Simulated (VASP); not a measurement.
# Ti12HN12 in VASP: single point with PBE+D3(BJ)

Aim: the single point of Ti12HN12 with PBE+D3(BJ).

Everything below comes from runs of VASP 6.6.1. Logs are shortened: lines on timing, memory, paths and dates and some standing lists are left out, and cuts for length are marked.

## (1) The cell of the first run

The cell holds a slab with vacuum, 25 atoms: a = 5.947 Å, b = 5.947 Å, c = 21.653 Å, α = 90.00°, β = 90.00°, γ = 90.00°.

## (2) Single point, PBE+D3(BJ)

File INCAR:

```
PREC = Accurate
ENCUT = 520
EDIFF = 1E-6
ISMEAR = 0
SIGMA = 0.1
LREAL = Auto
LASPH = T
NELM = 100
ALGO = Normal
ISIF = 2
LWAVE = F
LCHARG = F
LDIPOL = T
IDIPOL = 3
DIPOL = 0.5 0.5 0.289
GGA = PE
IVDW = 12
NBANDS = 120
```

File KPOINTS:

```
Automatic mesh
0
Gamma
  5 5 1
```

File POSCAR:

```
Ti12HN12
1.0
    5.9473589866      0.0000000000      0.0000000000
    0.0000000000      5.9473589866      0.0000000000
    0.0000000000      0.0000000000     21.6533569277
Ti N H
12 12 1
Direct
    0.2500000000      0.2500000000      0.1847288628
    0.2500000000      0.7500000000      0.1847288628
    0.7500000000      0.2500000000      0.1847288628
    0.7500000000      0.7500000000      0.1847288628
    0.0000000000      0.0000000000      0.2801771125
    0.0000000000      0.5000000000      0.2801771125
    0.5000000000      0.0000000000      0.2801771125
    0.5000000000      0.5000000000      0.2801771125
    0.2500000000      0.2500000000      0.3715894834
    0.2500000000      0.7500000000      0.3715894834
    0.7500000000      0.2500000000      0.3715894834
    0.7500000000      0.7500000000      0.3715894834
    0.0000000000      0.0000000000      0.1847288628
    0.0000000000      0.5000000000      0.1847288628
    0.5000000000      0.0000000000      0.1847288628
    0.5000000000      0.5000000000      0.1847288628
    0.2500000000      0.2500000000      0.2786780157
    0.2500000000      0.7500000000      0.2786780157
    0.7500000000      0.2500000000      0.2786780157
    0.7500000000      0.7500000000      0.2786780157
    0.0000000000      0.0000000000      0.3811583098
    0.0000000000      0.5000000000      0.3811583098
    0.5000000000      0.0000000000      0.3811583098
    0.5000000000      0.5000000000      0.3811583098
    0.0000000000      0.1666666667      0.5104685137
```

Potentials or basis: VASP PAW PBE potentials, release 64 (Ti_sv, N, H).

Command:

```
cat potpaw_PBE.64/Ti_sv/POTCAR potpaw_PBE.64/N/POTCAR potpaw_PBE.64/H/POTCAR > POTCAR
mpirun -np 1 vasp_std > vasp.out
```

OUTCAR:

```text
PREC = Accurate
   ENCUT = 520
   EDIFF = 1E-6
   ISMEAR = 0
   LREAL = Auto
   LASPH = T
   NELM = 100
   ISIF = 2
   GGA = PE
   IVDW = 12
 IVDW          = 12

 ion  position               nearest neighbor table
   1  0.250  0.250  0.185-  17 2.03  14 2.10  15 2.10  16 2.10  13 2.10
   2  0.250  0.750  0.185-  18 2.03  14 2.10  15 2.10  16 2.10  13 2.10
   3  0.750  0.250  0.185-  19 2.03  14 2.10  15 2.10  16 2.10  13 2.10
   4  0.750  0.750  0.185-  20 2.03  14 2.10  15 2.10  16 2.10  13 2.10
   5  0.000  0.000  0.280-  13 2.07  17 2.10  18 2.10  19 2.10  20 2.10  21 2.19  11 2.89  12 2.89
                             9 2.89  10 2.89
   6  0.000  0.500  0.280-  14 2.07  17 2.10  18 2.10  19 2.10  20 2.10  22 2.19  11 2.89  12 2.89
                             9 2.89  10 2.89
   7  0.500  0.000  0.280-  15 2.07  17 2.10  18 2.10  19 2.10  20 2.10  23 2.19  11 2.89  12 2.89
                             9 2.89  10 2.89
   8  0.500  0.500  0.280-  16 2.07  17 2.10  18 2.10  19 2.10  20 2.10  24 2.19  11 2.89  12 2.89
                             9 2.89  10 2.89
   9  0.250  0.250  0.372-  17 2.01  21 2.11  22 2.11  23 2.11  24 2.11   6 2.89   7 2.89   8 2.89
                             5 2.89
  10  0.250  0.750  0.372-  18 2.01  21 2.11  22 2.11  23 2.11  24 2.11   6 2.89   7 2.89   8 2.89
                             5 2.89
  11  0.750  0.250  0.372-  19 2.01  21 2.11  22 2.11  23 2.11  24 2.11   6 2.89   7 2.89   8 2.89
                             5 2.89
  12  0.750  0.750  0.372-  20 2.01  21 2.11  22 2.11  23 2.11  24 2.11   6 2.89   7 2.89   8 2.89
                             5 2.89
  13  0.000  0.000  0.185-   5 2.07   2 2.10   3 2.10   4 2.10   1 2.10
  14  0.000  0.500  0.185-   6 2.07   2 2.10   3 2.10   4 2.10   1 2.10
  15  0.500  0.000  0.185-   7 2.07   2 2.10   3 2.10   4 2.10   1 2.10
  16  0.500  0.500  0.185-   8 2.07   2 2.10   3 2.10   4 2.10   1 2.10
  17  0.250  0.250  0.279-   9 2.01   1 2.03   6 2.10   7 2.10   8 2.10   5 2.10
  18  0.250  0.750  0.279-  10 2.01   2 2.03   6 2.10   7 2.10   8 2.10   5 2.10
  19  0.750  0.250  0.279-  11 2.01   3 2.03   6 2.10   7 2.10   8 2.10   5 2.10
  20  0.750  0.750  0.279-  12 2.01   4 2.03   6 2.10   7 2.10   8 2.10   5 2.10
  21  0.000  0.000  0.381-   9 2.11  10 2.11  11 2.11  12 2.11   5 2.19
  22  0.000  0.500  0.381-   9 2.11  10 2.11  11 2.11  12 2.11   6 2.19
  23  0.500  0.000  0.381-   9 2.11  10 2.11  11 2.11  12 2.11   7 2.19
  24  0.500  0.500  0.381-   9 2.11  10 2.11  11 2.11  12 2.11   8 2.19
  25  0.000  0.167  0.510-

  LATTYP: Found a simple tetragonal cell.
 ALAT       =     5.9473589866
 C/A-ratio  =     3.6408357014

  Lattice vectors:

 A1 = (   5.9473589866,   0.0000000000,   0.0000000000)
 A2 = (   0.0000000000,   5.9473589866,   0.0000000000)
 A3 = (   0.0000000000,   0.0000000000,  21.6533569277)

Analysis of symmetry for initial positions (statically):
=====================================================================
 Subroutine PRICEL returns:
 Original cell was already a primitive cell.

 Routine SETGRP: Setting up the symmetry group for a
 simple tetragonal supercell.

 Subroutine GETGRP returns: Found  2 space group operations
 (whereof  2 operations were pure point group operations)
 out of a pool of 16 trial point group operations.

The static configuration has the point symmetry C_1h.

Analysis of symmetry for dynamics (positions and initial velocities):
=====================================================================
 Subroutine PRICEL returns:
 Original cell was already a primitive cell.

 Routine SETGRP: Setting up the symmetry group for a
 simple tetragonal supercell.

 Subroutine GETGRP returns: Found  2 space group operations
 (whereof  2 operations were pure point group operations)
 out of a pool of 16 trial point group operations.

The dynamic configuration has the point symmetry C_1h.

 Subroutine INISYM returns: Found  2 space group operations
 (whereof  2 operations are pure point group operations),
 and found     1 'primitive' translations

----------------------------------------------------------------------------------------

                                     Primitive cell

  volume of cell :     765.9026
[... 71 lines left out ...]

 Generating k-lattice:

  Cartesian coordinates                     Fractional coordinates (reciprocal lattice)
     0.033628372  0.000000000  0.000000000     0.200000000  0.000000000  0.000000000
     0.000000000  0.033628372  0.000000000     0.000000000  0.200000000  0.000000000
     0.000000000  0.000000000  0.046182216     0.000000000  0.000000000  1.000000000

  Length of vectors
     0.033628372  0.033628372  0.046182216

  Shift w.r.t. Gamma in fractional coordinates (k-lattice)
     0.000000000  0.000000000  0.000000000

 Subroutine IBZKPT returns following result:
 ===========================================

 Found      9 irreducible k-points:

 Following reciprocal coordinates:
            Coordinates               Weight
  0.000000  0.000000  0.000000      1.000000
  0.200000  0.000000  0.000000      2.000000
  0.000000  0.200000  0.000000      2.000000
  0.400000  0.000000  0.000000      2.000000
  0.000000  0.400000  0.000000      2.000000
  0.200000  0.200000  0.000000      4.000000
  0.400000  0.200000  0.000000      4.000000
 -0.200000  0.400000  0.000000      4.000000
  0.400000  0.400000  0.000000      4.000000
   k-points           NKPTS =      9   k-points in BZ     NKDIM =      9   number of bands    NBANDS=    120
   number of dos      NEDOS =    301   number of ions     NIONS =     25
   total plane-waves  NPLWV = 373248
   dimension x,y,z NGX =    48 NGY =   48 NGZ =  162
   dimension x,y,z NGXF=    96 NGYF=   96 NGZF=  324
   ions per type =              12  12   1
   NGX,Y,Z   is equivalent  to a cutoff of  13.42, 13.42, 12.44 a.u.
   NGXF,Y,Z  is equivalent  to a cutoff of  26.83, 26.83, 24.88 a.u.
 SYSTEM =  unknown system
   PREC   = accura    normal or accurate (medium, high low for compatibility)
   ISTART =      0    job   : 0-new  1-cont  2-samecut
   ICHARG =      2    charge: 1-file 2-atom 10-const
   ISPIN  =      1    spin polarized calculation?
   LNONCOLLINEAR =      F non collinear calculations
   LSORBIT =      F    spin-orbit coupling
   LASPH  =      T    aspherical Exc in radial PAW
   ENCUT  =  520.0 eV  38.22 Ry    6.18 a.u.  11.06 11.06 40.26*2*pi/ulx,y,z
   NELM   =    100;   NELMIN=  2; NELMDL= -5     # of ELM steps
   EDIFF  = 0.1E-05   stopping-criterion for ELM
   LREAL  =      T    real-space projection
   EDIFFG = 0.1E-04   stopping-criterion for IOM
   NSW    =      0    number of steps for IOM
   IBRION =     -1    ionic relax: 0-MD 1-quasi-New 2-CG
   NFREE  =      0    steps in history (QN), initial steepest desc. (CG)
   ISIF   =      2    stress and relaxation
   ISYM   =      2    0-nonsym 1-usesym 2-fastsym
   POTIM  = 0.5000    time-step for ionic-motion
   TEBEG  =    0.0;   TEEND  =   0.0 temperature during run
   PSTRESS=    0.0 pullay stress
   NELECT =     205.0000    total number of electrons
   NUPDOWN=      -1.0000    fix difference up-down
   EMIN   =  10.00;   EMAX   =-10.00  energy-range for DOS
   EFERMI =   0.00;   METHOD = LEGACY
   ISMEAR =     0;   SIGMA  =   0.10  broadening in eV -4-tet -1-fermi 0-gaus
   EFERMI_NEDOS =   21; number of points for ismear=-14 and -15
   IALGO  =     38    algorithm
   IMIX   =      4    mixing-type and parameters
     AMIX     =   0.40;   BMIX     =  1.00
     AMIX_MAG =   1.60;   BMIX_MAG =  1.00
  volume/ion in A,a.u.               =      30.64       206.74
  Fermi-wavevector in a.u.,A,eV,Ry     =   1.055038  1.993734 15.144727  1.113106
  Thomas-Fermi vector in A             =   2.190221
   LORBIT       =      0    0 simple, 1 ext, 2 COOP (PROOUT), +10 PAW based schemes
   GGA     = PE    functional components
   LHFCALC =     F    Hartree Fock is set to
   AEXX    =    0.0000 exact exchange contribution
   IVDW    =    12    specifies the selected vdW correction
   LEPSILON=     F    determine dielectric tensor
   LRPA    =     F    only Hartree local field effects (RPA)
 non-spin polarized calculation
 Gauss-broadening in eV      SIGMA  =   0.10
  energy-cutoff  :      520.00
  volume of cell :      765.90
 maximum number of plane-waves:     20646
 NGX is ok and might be reduce to    48

 dipolmoment           0.000000      0.000000     -1.505062 electrons x Angstroem

 number of electron     204.9999952 magnetization

 dipolmoment           0.000000      0.000000      0.661018 electrons x Angstroem

 Free energy of the ion-electron system (eV)
  ---------------------------------------------------
  ext. energy  EPLUGINS =         0.00000000
  ---------------------------------------------------
  free energy    TOTEN  =      -230.68443208 eV

  energy without entropy =     -230.62526822  energy(sigma->0) =     -230.65485015

 E-fermi :   0.6428     XC(G=0):  -4.9091

 val. band max:        0.6254357171   @ k =   0.2000   0.2000   0.0000
 cond. band min:       0.6683990253   @ k =   0.2000   0.0000   0.0000
 fundamental gap:      0.0429633081
 Fermi energy:         0.6427727067

 k-point     1 :       0.0000    0.0000    0.0000
  band No.  band energies     occupation
      1     -57.3214      2.00000
      2     -57.2820      2.00000
      3     -57.2721      2.00000
      4     -57.2375      2.00000
      5     -57.1682      2.00000
      6     -57.1225      2.00000
[... 1042 lines left out ...]
    113       1.7649      0.00000
    114       1.7666      0.00000
 [bands above 114 left out]

------------------------ aborting loop because EDIFF is reached ----------------------------------------

 vacuum level on the upper side and lower side of the slab       (xc-potential included)         1.482        -1.823

 Edisp (eV)   -7.72220

 E8    (eV) :    -3.3913

  FORCE on cell =-STRESS in cart. coord.  units (eV):
  Direction    XX          YY          ZZ          XY          YZ          ZX
  --------------------------------------------------------------------------------------
  -------------------------------------------------------------------------------------
  Total     -15.90901   -15.12344    -0.99130     0.00000     0.33681     0.00000
  in kB     -33.27975   -31.63644    -2.07367     0.00000     0.70456     0.00000
  external pressure =      -22.33 kB  Pullay stress =        0.00 kB

 VOLUME and BASIS-vectors are now :
 -----------------------------------------------------------------------------
  energy-cutoff  :      520.00
  volume of cell :      765.90
      direct lattice vectors                 reciprocal lattice vectors
     5.947358987  0.000000000  0.000000000     0.168141860  0.000000000  0.000000000
     0.000000000  5.947358987  0.000000000     0.000000000  0.168141860  0.000000000
     0.000000000  0.000000000 21.653356928     0.000000000  0.000000000  0.046182216

 POSITION                                       TOTAL-FORCE (eV/Angst)
 -----------------------------------------------------------------------------------
      1.48684      1.48684      4.00000        -0.024220     -0.002904      1.679185
      1.48684      4.46052      4.00000        -0.007674      0.007269      1.810105
      4.46052      1.48684      4.00000         0.024220     -0.002904      1.679185
      4.46052      4.46052      4.00000         0.007674      0.007269      1.810105
      0.00000      0.00000      6.06678         0.000000     -0.043260     -0.058895
      0.00000      2.97368      6.06678         0.000000      0.038847     -0.001160
[... 17 lines left out ...]
      2.97368      2.97368      8.25336         0.000000      0.047866     -0.415417
      0.00000      0.99123     11.05336         0.000000      0.114827     -0.699397
 -----------------------------------------------------------------------------------
    total drift:                                0.000000     -0.000024      0.135369

  FREE ENERGIE OF THE ION-ELECTRON SYSTEM (eV)
  ---------------------------------------------------
  free  energy   TOTEN  =      -238.4066299544 eV

  energy  without entropy=     -238.3474660882  energy(sigma->0) =     -238.37704802

 vacuum level on the upper side and lower side of the slab         6.313         2.926
```

Run time: 1.9 h. Hardware: 1 thread of Intel Xeon 8259CL, shared host; peak memory 1 GiB.

What came out:

```yaml
Free_energy: -238.4066 eV
Largest_force: 1.848 eV/Å
Band_gap_on_the_k_mesh: zero (an odd number of electrons rules out a gap without spin polarisation)
Dispersion_energy_per_atom: -0.309 eV
```

Forces on the atoms (eV/Å):
```
Ti  -0.024 -0.003  1.679
Ti  -0.008  0.007  1.810
Ti   0.024 -0.003  1.679
Ti   0.008  0.007  1.810
Ti   0.000 -0.043 -0.059
Ti   0.000  0.039 -0.001
Ti   0.000  0.009  0.011
Ti   0.000 -0.017  0.044
Ti  -0.324 -0.102  1.195
Ti  -0.124  0.071  0.542
Ti   0.324 -0.102  1.195
Ti   0.124  0.071  0.542
N    0.000 -0.024 -1.756
N    0.000  0.012 -1.789
N    0.000  0.015 -1.813
N    0.000 -0.009 -1.848
N    0.013 -0.001 -0.091
N   -0.023  0.005 -0.073
N   -0.013 -0.001 -0.091
N    0.023  0.005 -0.073
N    0.000 -0.163 -0.759
N    0.000  0.111 -0.602
N    0.000 -0.046 -0.439
N    0.000  0.048 -0.415
H    0.000  0.115 -0.699
```

Caveat: an odd number of electrons without spin polarisation forces a metal; a magnetic or distorted state may lie lower.

The gap in the log of VASP goes by the Fermi energy; the results here count the filled bands.